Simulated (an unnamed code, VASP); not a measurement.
# HgTe: VASP beside the unnamed code

```
Hg Te
1.0
     2.99252   -3.46693    0.00000
     2.99252    3.46693    0.00000
     0.00000    0.00000    5.79816
Hg Te
2 2
Cartesian
  2.9925 1.0883 4.3486
  2.9925 -1.0883 1.4495
  2.9925 -1.9748 4.3486
  2.9925 1.9748 1.4495
```

Alike in both runs: task single point; functional BLYP; k mesh 4 × 4 × 4; occupations fermi-dirac, width 0.1 eV; no spin polarisation.

```csv
,VASP,unnamed code
version,VASP 6.6.1,unnamed code
potentials or method,"VASP PAW PBE potentials, release 64 (Hg, Te), cutoff 500 eV","plane waves, PAW"
valence electrons in the cell,36,72
```

```csv
,VASP,unnamed code,unnamed code less VASP
pressure (GPa),4.3,4.0,-0.31
"traceless stress, the component that is largest in VASP (GPa)",-0.12,-0.17,-0.044
rms of the force components (eV/Å),0.049,0.042,-0.0067
```

VASP's potentials were made for PBE, not for BLYP. Atom by atom the forces differ by 0.010 eV/Å (rms over components). VASP's potentials hold 36 valence electrons a cell and the unnamed code's 72, so a difference there can come from the potentials and not from the codes.

Spin-orbit coupling is off throughout.
